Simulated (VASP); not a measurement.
Here is a VASP 6.6.1 calculation.

INCAR

```
PREC     = Accurate       # precision mode
ENCUT    = 800            # plane-wave cutoff, eV
EDIFF    = 1E-8           # SCF threshold, eV
ISMEAR   = 0              # smearing method
SIGMA    = 0.01           # smearing width, eV
LREAL    = False          # projectors in reciprocal space
LASPH    = True           # aspherical terms in the spheres
NELM     = 120            # most SCF steps
ALGO     = Normal         # electronic algorithm
ISIF     = 3              # what is computed and relaxed
LWAVE    = False          # write WAVECAR
LCHARG   = True           # write CHGCAR
NBANDS   = 26             # bands
IBRION   = 6              # ionic algorithm
NFREE    = 2            
POTIM    = 0.015          # step
NSW      = 1              # ionic steps
GGA_COMPAT= False        
KPAR     = 8
```

File KPOINTS:

```
Automatic mesh
0
Gamma
  12 12 6
```

POSCAR

```
ZnO
1.0
    3.1868477254      0.0000000000      0.0000000000
   -1.5934238627      2.7598910882      0.0000000000
    0.0000000000      0.0000000000      5.1528337936
Zn O
2 2
Direct
    0.3333333333      0.6666666667      0.5003194643
    0.6666666667      0.3333333333      0.0003194643
    0.6666666667      0.3333333333      0.3786905357
    0.3333333333      0.6666666667      0.8786905357
```

Potentials or basis: VASP PAW LDA potentials, release 64 (Zn, O).

The run is started by

```console
$ cat potpaw_LDA.64/Zn/POTCAR potpaw_LDA.64/O/POTCAR > POTCAR
$ mpirun -np 8 vasp_std > vasp.out
```

Task: Predict the Voigt bulk modulus.

Result: 168 GPa.

Task: What does it give for the highest phonon frequency at Γ, LO-TO splitting left out?

Result: 561 cm⁻¹.

Clamped-ion elastic tensor (GPa):
```
314 111  79   0   0   0
111 314  79   0   0   0
 79  79 347   0   0   0
  0   0   0  61   0   0
  0   0   0   0  61   0
  0   0   0   0   0 101
```

Pressure term: the cell is under a pressure of 1.3 GPa, the mean of the first three numbers on OUTCAR's first "in kB" line. VASP's IBRION = 6 tables leave the pressure out of the nine constants of the upper-left block (C11, C12, …, C33). This is a convention, and it matters only for a stressed cell: the moduli and the test of stability need the slopes of stress against strain, which include it. So 1.3 GPa was added to those nine, and the others, such as C44, are unchanged. That makes C11 226 GPa in place of 225, and the Voigt bulk modulus 168 GPa in place of 167.

Caveat: the cell is under stress, which shifts elastic constants.

Cost: the LDA elastic-constant run behind this (4 atoms in its input) took 10 min on 8 MPI ranks of Intel Xeon 6975P-C (Granite Rapids). The host was shared with other jobs.
